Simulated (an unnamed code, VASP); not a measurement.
## AgCl in VASP and in the unnamed code

POSCAR

```
AgCl
1.0
    0.0000000000      2.7350000000      2.7350000000
    2.7350000000      0.0000000000      2.7350000000
    2.7350000000      2.7350000000      0.0000000000
Ag Cl
1 1
Direct
    0.0000000000      0.0000000000      0.0000000000
    0.5000000000      0.5000000000      0.5000000000
```

Contents of INCAR.step1:

```
PREC = Accurate
ENCUT = 520
ISMEAR = -1
SIGMA = 0.01
LREAL = F
LASPH = T
NELM = 100
NBANDS = 16
GGA = PE
ALGO = Normal
EDIFF = 1E-4
LWAVE = T
LCHARG = F
```

Contents of INCAR.step2:

```
PREC = Accurate
ENCUT = 520
EDIFF = 1E-8
ISMEAR = -1
SIGMA = 0.01
LREAL = F
LASPH = T
NELM = 100
ALGO = Normal
ISIF = 2
LWAVE = F
LCHARG = F
METAGGA = R2SCAN
LMIXTAU = T
LEFG = T
NBANDS = 16
ISTART = 1
```

KPOINTS

```
regular mesh
0
Gamma
  9 9 9
```

Input for the unnamed code:

```yaml
crystal:
  lattice:
    - [0.0, 2.735, 2.735]
    - [2.735, 0.0, 2.735]
    - [2.735, 2.735, 0.0]
  atoms:
    - { symbol: Ag, position: [0.0, 0.0, 0.0] }
    - { symbol: Cl, position: [0.5, 0.5, 0.5] }
kpoints:
  mp_grid: { grid: [9, 9, 9] }
scf:
  occupations: { method: fermi_dirac, width: 0.01 }
  eigensolver: { kind: davidson }
hamiltonian:
  xc: r2scan
  pseudopotentials: { kind: paw }
output:
  forces: true
  stress: true
  populations: true
  efg:
    quadrupole_moments_barn: { Cl: -0.08112 }
    contact_densities: true
```

Alike in both runs: task electric field gradients; functional r2SCAN; k mesh 9 × 9 × 9; occupations fermi-dirac, width 0.01 eV; no spin polarisation.

|  | VASP | unnamed code |
| --- | --- | --- |
| version | VASP 6.6.1 | unnamed code |
| potentials or method | VASP PAW PBE potentials, release 64 (Ag, Cl) | plane-wave PAW, scalar-relativistic |
| plane-wave cutoff (eV) | 520 | 500 |
| valence electrons in the cell | 18 | 26 |

|  | VASP | unnamed code | unnamed code less VASP |
| --- | --- | --- | --- |
| gap on the k mesh at the Fermi level (eV) | 1.48 | 1.53 | +0.053 |
| pressure (GPa) | 2.2 | 2.3 | +0.07 |

VASP's potentials were made for PBE, not for r2SCAN. VASP's potentials hold 18 valence electrons a cell and the unnamed code's 26, so a difference there can come from the potentials and not from the codes.

Cost of the runs:

- unnamed code: 5 s of wall time on 1 thread of an Arm Neoverse V2, started by `dft run input.yaml --threads 1 --pin off --max-ram 3072MiB --backend cpu --events-out ev --progress --plain --runs-dir out`.

Each run was timed once on a host shared with other jobs, which can slow it. A run may also have computed things that aren't shown. The unnamed code was a development build.
